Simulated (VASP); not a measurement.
# ZnO (P6_3mc) in VASP: further runs

Runs on ZnO. Level: PBE. Tasks: single point.

All numbers are computed with VASP 6.6.1; they aren't measurements. Logs are shortened: lines on timing, memory, paths and dates and some standing lists are left out, and cuts for length are marked.

**1. The cell of the first run**

Symmetry: P6_3mc, No. 186, hexagonal system. Conventional cell: a = 3.279 Å, b = 3.279 Å, c = 5.293 Å, α = 90.00°, β = 90.00°, γ = 120.00°. Zn (site symmetry 3m) has 4 O at 2.00 to 2.01 Å within 2.6 Å. Within 2.6 Å of O (site symmetry 3m) lie 4 Zn at 2.00 to 2.01 Å.

**2. Single point, PBE**

The input, INCAR:

```
SYSTEM = ZnO
PREC = Accurate ; ENCUT = 520
EDIFF = 1E-7 ; ISMEAR = 0
SIGMA = 0.01 ; LREAL = Auto
LASPH = .True. ; NELM = 80
ALGO = Normal ; ISIF = 2
LWAVE = .False. ; LCHARG = .True.
GGA = PE ; LELF = .True.
LVHAR = .True. ; NBANDS = 246
```

The input, KPOINTS:

```
regular mesh
0
Gamma
  1 1 1
  0 0 0
```

The input, POSCAR:

```
ZnO
1.0
   -3.2793907795     -5.6800714478      5.2932331742
    6.5587815588     -0.0000000001      5.2932331742
   -3.2793907794      5.6800714478      5.2932331742
Zn O
24 24
Direct
    0.6668681372      0.5002014705      0.3335348039
    0.5002014705      0.3335348039      0.6668681372
    0.8335348039      0.6668681372      0.0002014705
    0.5002014705      0.8335348039      0.1668681372
    0.8335348039      0.1668681372      0.5002014705
    0.0002014705      0.3335348039      0.1668681372
    0.3335348039      0.6668681372      0.5002014705
    0.6668681372      0.0002014705      0.8335348039
    0.1668681372      0.5002014705      0.8335348039
    0.1668681372      0.0002014705      0.3335348039
    0.0002014705      0.8335348039      0.6668681372
    0.3335348039      0.1668681372      0.0002014705
    0.5002014705      0.1668681372      0.3335348039
    0.3335348039      0.0002014705      0.6668681372
    0.6668681372      0.3335348039      0.0002014705
    0.3335348039      0.5002014705      0.1668681372
    0.6668681372      0.8335348039      0.5002014705
    0.8335348039      0.0002014705      0.1668681372
    0.1668681372      0.3335348039      0.5002014705
    0.5002014705      0.6668681372      0.8335348039
    0.0002014705      0.1668681372      0.8335348039
    0.0002014705      0.6668681372      0.3335348039
    0.8335348039      0.5002014705      0.6668681372
    0.1668681372      0.8335348039      0.0002014705
    0.7932351961      0.6265685295      0.4599018628
    0.6265685295      0.4599018628      0.7932351961
    0.9599018628      0.7932351961      0.1265685295
    0.6265685295      0.9599018628      0.2932351961
    0.9599018628      0.2932351961      0.6265685295
    0.1265685295      0.4599018628      0.2932351961
    0.4599018628      0.7932351961      0.6265685295
    0.7932351961      0.1265685295      0.9599018628
    0.2932351961      0.6265685295      0.9599018628
    0.2932351961      0.1265685295      0.4599018628
    0.1265685295      0.9599018628      0.7932351961
    0.4599018628      0.2932351961      0.1265685295
    0.6265685295      0.2932351961      0.4599018628
    0.4599018628      0.1265685295      0.7932351961
    0.7932351961      0.4599018628      0.1265685295
    0.4599018628      0.6265685295      0.2932351961
    0.7932351961      0.9599018628      0.6265685295
    0.9599018628      0.1265685295      0.2932351961
    0.2932351961      0.4599018628      0.6265685295
    0.6265685295      0.7932351961      0.9599018628
    0.1265685295      0.2932351961      0.9599018628
    0.1265685295      0.7932351961      0.4599018628
    0.9599018628      0.6265685295      0.7932351961
    0.2932351961      0.9599018628      0.1265685295
```

Potentials or basis: VASP PAW PBE potentials, release 64 (Zn, O).

Started as:

```sh
cat potpaw_PBE.64/Zn/POTCAR potpaw_PBE.64/O/POTCAR > POTCAR
mpirun -np 1 vasp_gam > vasp.out
```

OUTCAR:

```text
SYSTEM = ZnO
   PREC = Accurate
   ENCUT = 520
   EDIFF = 1E-7
   ISMEAR = 0
   LREAL = Auto
   LASPH = .True.
   NELM = 80
   ISIF = 2
   GGA = PE

 ion  position               nearest neighbor table
   1  0.667  0.500  0.334-  39 2.00  37 2.00  40 2.00  25 2.01
   2  0.500  0.334  0.667-  38 2.00  43 2.00  37 2.00  26 2.01
   3  0.834  0.667  0.000-  47 2.00  44 2.00  39 2.00  27 2.01
   4  0.500  0.834  0.167-  40 2.00  48 2.00  44 2.00  28 2.01
   5  0.834  0.167  0.500-  42 2.00  37 2.00  41 2.00  29 2.01
   6  0.000  0.334  0.167-  42 2.00  39 2.00  45 2.00  30 2.01
[... 40 lines left out ...]
  47  0.960  0.627  0.793-   3 2.00  11 2.00   9 2.00  23 2.01
  48  0.293  0.960  0.127-  10 2.00   4 2.00  12 2.00  24 2.01

  LATTYP: Found a trigonal (rhomboedric) cell.
 ALAT       =     8.4282817331
 COS(alpha) =     0.0916368575

  Lattice vectors:

 A1 = (  -3.2793907795,  -5.6800714478,   5.2932331742)
 A2 = (   6.5587815588,  -0.0000000001,   5.2932331742)
 A3 = (  -3.2793907794,   5.6800714478,   5.2932331742)

Analysis of symmetry for initial positions (statically):
=====================================================================
 Subroutine PRICEL returns following result:

  LATTYP: Found a hexagonal cell.
 ALAT       =     3.2793907791
 C/A-ratio  =     1.6140903999

  Lattice vectors:

 A1 = (  -3.2793907791,   0.0000000006,   0.0000000000)
 A2 = (   1.6396953900,  -2.8400357233,   0.0000000000)
 A3 = (   0.0000000006,   0.0000000011,   5.2932331742)

  12 primitive cells build up your supercell.

 Routine SETGRP: Setting up the symmetry group for a
 trigonal (rhombohedral) supercell.

 Subroutine GETGRP returns: Found  6 space group operations
 (whereof  3 operations were pure point group operations)
 out of a pool of 12 trial point group operations.

The static configuration has the point symmetry C_3 .
 The point group associated with its full space group is C_3v.

Analysis of symmetry for dynamics (positions and initial velocities):
=====================================================================
 Subroutine PRICEL returns following result:

  LATTYP: Found a hexagonal cell.
 ALAT       =     3.2793907791
 C/A-ratio  =     1.6140903999

  Lattice vectors:

 A1 = (  -3.2793907791,   0.0000000006,   0.0000000000)
 A2 = (   1.6396953900,  -2.8400357233,   0.0000000000)
 A3 = (   0.0000000006,   0.0000000011,   5.2932331742)

  12 primitive cells build up your supercell.

 Routine SETGRP: Setting up the symmetry group for a
 trigonal (rhombohedral) supercell.

 Subroutine GETGRP returns: Found  6 space group operations
 (whereof  3 operations were pure point group operations)
 out of a pool of 12 trial point group operations.

The dynamic configuration has the point symmetry C_3 .
 The point group associated with its full space group is C_3v.

 Subroutine INISYM returns: Found  6 space group operations
 (whereof  3 operations are pure point group operations),
 and found    12 'primitive' translations

----------------------------------------------------------------------------------------

                                     Primitive cell

  volume of cell :      49.2990

  direct lattice vectors                    reciprocal lattice vectors
    -3.279390779  0.000000001  0.000000000    -0.304934687 -0.176054124  0.000000000
     1.639695390 -2.840035723  0.000000000    -0.000000000 -0.352108247  0.000000000
     0.000000001  0.000000001  5.293233174     0.000000000  0.000000000  0.188920451

  length of vectors
     3.279390779  3.279390779  5.293233174     0.352108247  0.352108247  0.188920451

  position of ions in fractional coordinates (direct lattice)
     0.333333334  0.666666667  0.500604412
     0.666666668  0.333333334  0.000604412
     0.333333334  0.666666668  0.879705588
     0.666666668  0.333333334  0.379705588

  ion indices of the primitive-cell ions
   primitive index   ion index
                 1           1
                 2          23
                 3          25
                 4          37

----------------------------------------------------------------------------------------

 KPOINTS: regular mesh

Automatic generation of k-mesh.
 Grid dimensions read from file:
 generate k-points for:    1    1    1

 Generating k-lattice:

  Cartesian coordinates                     Fractional coordinates (reciprocal lattice)
    -0.050822448 -0.088027062  0.062973484     1.000000000  0.000000000  0.000000000
     0.101644896 -0.000000000  0.062973484    -0.000000000  1.000000000  0.000000000
    -0.050822448  0.088027062  0.062973484     0.000000000  0.000000000  1.000000000

  Length of vectors
     0.119571504  0.119571504  0.119571504

  Shift w.r.t. Gamma in fractional coordinates (k-lattice)
     0.000000000  0.000000000  0.000000000

 Subroutine IBZKPT returns following result:
 ===========================================

 Found      1 irreducible k-points:

 Following reciprocal coordinates:
            Coordinates               Weight
  0.000000  0.000000  0.000000      1.000000
   k-points           NKPTS =      1   k-points in BZ     NKDIM =      1   number of bands    NBANDS=    246
   number of dos      NEDOS =    301   number of ions     NIONS =     48
   total plane-waves  NPLWV = 262144
   dimension x,y,z NGX =    64 NGY =   64 NGZ =   64
   dimension x,y,z NGXF=   128 NGYF=  128 NGZF=  128
   ions per type =              24  24
   NGX,Y,Z   is equivalent  to a cutoff of  12.62, 12.62, 12.62 a.u.
   NGXF,Y,Z  is equivalent  to a cutoff of  25.25, 25.25, 25.25 a.u.
 SYSTEM =  ZnO
   PREC   = accura    normal or accurate (medium, high low for compatibility)
   ISTART =      0    job   : 0-new  1-cont  2-samecut
   ICHARG =      2    charge: 1-file 2-atom 10-const
   ISPIN  =      1    spin polarized calculation?
   LNONCOLLINEAR =      F non collinear calculations
   LSORBIT =      F    spin-orbit coupling
   LASPH  =      T    aspherical Exc in radial PAW
   ENCUT  =  520.0 eV  38.22 Ry    6.18 a.u.  15.67 15.67 15.67*2*pi/ulx,y,z
   NELM   =     80;   NELMIN=  2; NELMDL= -5     # of ELM steps
   EDIFF  = 0.1E-06   stopping-criterion for ELM
   LREAL  =      T    real-space projection
   EDIFFG = 0.1E-05   stopping-criterion for IOM
   NSW    =      0    number of steps for IOM
   IBRION =     -1    ionic relax: 0-MD 1-quasi-New 2-CG
   NFREE  =      0    steps in history (QN), initial steepest desc. (CG)
   ISIF   =      2    stress and relaxation
   ISYM   =      2    0-nonsym 1-usesym 2-fastsym
   POTIM  = 0.5000    time-step for ionic-motion
   TEBEG  =    0.0;   TEEND  =   0.0 temperature during run
   PSTRESS=    0.0 pullay stress
   NELECT =     432.0000    total number of electrons
   NUPDOWN=      -1.0000    fix difference up-down
   EMIN   =  10.00;   EMAX   =-10.00  energy-range for DOS
   EFERMI =   0.00;   METHOD = LEGACY
   ISMEAR =     0;   SIGMA  =   0.01  broadening in eV -4-tet -1-fermi 0-gaus
   EFERMI_NEDOS =   21; number of points for ismear=-14 and -15
   IALGO  =     38    algorithm
   IMIX   =      4    mixing-type and parameters
     AMIX     =   0.40;   BMIX     =  1.00
     AMIX_MAG =   1.60;   BMIX_MAG =  1.00
  volume/ion in A,a.u.               =      12.32        83.17
  Fermi-wavevector in a.u.,A,eV,Ry     =   1.474222  2.785876 29.569972  2.173332
  Thomas-Fermi vector in A             =   2.589020
   LORBIT       =      0    0 simple, 1 ext, 2 COOP (PROOUT), +10 PAW based schemes
   GGA     = PE    functional components
   LHFCALC =     F    Hartree Fock is set to
   AEXX    =    0.0000 exact exchange contribution
   IVDW    =     0    specifies the selected vdW correction
   LEPSILON=     F    determine dielectric tensor
   LRPA    =     F    only Hartree local field effects (RPA)
 non-spin polarized calculation
 Gauss-broadening in eV      SIGMA  =   0.01
  energy-cutoff  :      520.00
  volume of cell :      591.59
 maximum number of plane-waves:      7972
 NGX is ok and might be reduce to    64
   NGX = 31   NGY = 31   NGZ = 31

 number of electron     431.9999980 magnetization

 Free energy of the ion-electron system (eV)
  ---------------------------------------------------
  ext. energy  EPLUGINS =         0.00000000
  ---------------------------------------------------
  free energy    TOTEN  =      -213.48232500 eV

  energy without entropy =     -213.48232500  energy(sigma->0) =     -213.48232500

 E-fermi :   0.9750     XC(G=0): -10.7164

 val. band max:        0.9266132882   @ k =   0.0000   0.0000   0.0000
 cond. band min:       1.6378651915   @ k =   0.0000   0.0000   0.0000
 fundamental gap:      0.7112519032
 Fermi energy:         0.9750067427

 k-point     1 :       0.0000    0.0000    0.0000
  band No.  band energies     occupation
      1     -16.8900      2.00000
      2     -16.4166      2.00000
      3     -16.4166      2.00000
      4     -16.4166      2.00000
      5     -16.4166      2.00000
      6     -16.4166      2.00000
[... 220 lines left out ...]
    227       6.5354      0.00000
    228       6.8742      0.00000
 [bands above 228 left out]

------------------------ aborting loop because EDIFF is reached ----------------------------------------

  FORCE on cell =-STRESS in cart. coord.  units (eV):
  Direction    XX          YY          ZZ          XY          YZ          ZX
  --------------------------------------------------------------------------------------
  -------------------------------------------------------------------------------------
  Total        1.5404422      1.5404422      3.4929092     -0.0000000     -0.0000000     -0.0000000
  in kB        4.1719273      4.1719273      9.4597277     -0.0000000     -0.0000000     -0.0000000
  external PRESSURE =       5.9345274 kB  Pullay stress =       0.0000000 kB

 VOLUME and BASIS-vectors are now :
 -----------------------------------------------------------------------------
  energy-cutoff  :      520.00
  volume of cell :      591.59
      direct lattice vectors                 reciprocal lattice vectors
    -3.279390779 -5.680071448  5.293233174    -0.050822448 -0.088027062  0.062973484
     6.558781559 -0.000000000  5.293233174     0.101644896 -0.000000000  0.062973484
    -3.279390779  5.680071448  5.293233174    -0.050822448  0.088027062  0.062973484

 POSITION                                       TOTAL-FORCE (eV/Angst)
 -----------------------------------------------------------------------------------
     -0.00000     -1.89336      7.94305        -0.000000     -0.000000      0.033597
     -1.63970      0.94668      7.94305        -0.000000     -0.000000      0.033597
      1.63970     -4.73339      7.94305        -0.000000     -0.000000      0.033597
      3.27939     -1.89336      7.94305        -0.000000     -0.000000      0.033597
     -3.27939     -1.89336      7.94305        -0.000000     -0.000000      0.033597
      1.63970      0.94668      2.64982        -0.000000     -0.000000      0.033597
[... 40 lines left out ...]
     -1.63970     -0.94668     12.59634         0.000000      0.000000     -0.033597
      4.91909     -0.94668      7.30310         0.000000      0.000000     -0.033597
 -----------------------------------------------------------------------------------
    total drift:                                0.000002     -0.000004     -0.011076

  FREE ENERGIE OF THE ION-ELECTRON SYSTEM (eV)
  ---------------------------------------------------
  free  energy   TOTEN  =      -213.4823249966 eV

  energy  without entropy=     -213.4823249966  energy(sigma->0) =     -213.48232500
```

Run time: 9.7 min. Hardware: 1 thread of AMD EPYC 7R13, shared host; peak memory 0.55 GiB.

Results:

* Free energy: -213.4823 eV
* Pressure: 0.6 GPa
* Largest force: 0.034 eV/Å
* Band gap on the k mesh: 0.71 eV

Forces in eV/Å, atoms in the order of the input:
```
Zn   0.000  0.000  0.034
Zn   0.000  0.000  0.034
Zn   0.000  0.000  0.034
Zn   0.000  0.000  0.034
Zn   0.000  0.000  0.034
Zn   0.000  0.000  0.034
Zn   0.000  0.000  0.034
Zn   0.000  0.000  0.034
Zn   0.000  0.000  0.034
Zn   0.000  0.000  0.034
Zn   0.000  0.000  0.034
Zn   0.000  0.000  0.034
Zn   0.000  0.000  0.034
Zn   0.000  0.000  0.034
Zn   0.000  0.000  0.034
Zn   0.000  0.000  0.034
Zn   0.000  0.000  0.034
Zn   0.000  0.000  0.034
Zn   0.000  0.000  0.034
Zn   0.000  0.000  0.034
Zn   0.000  0.000  0.034
Zn   0.000  0.000  0.034
Zn   0.000  0.000  0.034
Zn   0.000  0.000  0.034
O    0.000  0.000 -0.034
O    0.000  0.000 -0.034
O    0.000  0.000 -0.034
O    0.000  0.000 -0.034
O    0.000  0.000 -0.034
O    0.000  0.000 -0.034
O    0.000  0.000 -0.034
O    0.000  0.000 -0.034
O    0.000  0.000 -0.034
O    0.000  0.000 -0.034
O    0.000  0.000 -0.034
O    0.000  0.000 -0.034
O    0.000  0.000 -0.034
O    0.000  0.000 -0.034
O    0.000  0.000 -0.034
O    0.000  0.000 -0.034
O    0.000  0.000 -0.034
O    0.000  0.000 -0.034
O    0.000  0.000 -0.034
O    0.000  0.000 -0.034
O    0.000  0.000 -0.034
O    0.000  0.000 -0.034
O    0.000  0.000 -0.034
O    0.000  0.000 -0.034
```

Stress tensor (GPa, compression positive):
```
0.42 0.00 0.00
0.00 0.42 0.00
0.00 0.00 0.95
```

Caveat: the k points lie up to 0.75 Å⁻¹ apart.

(Continued in part 2 of 2.)
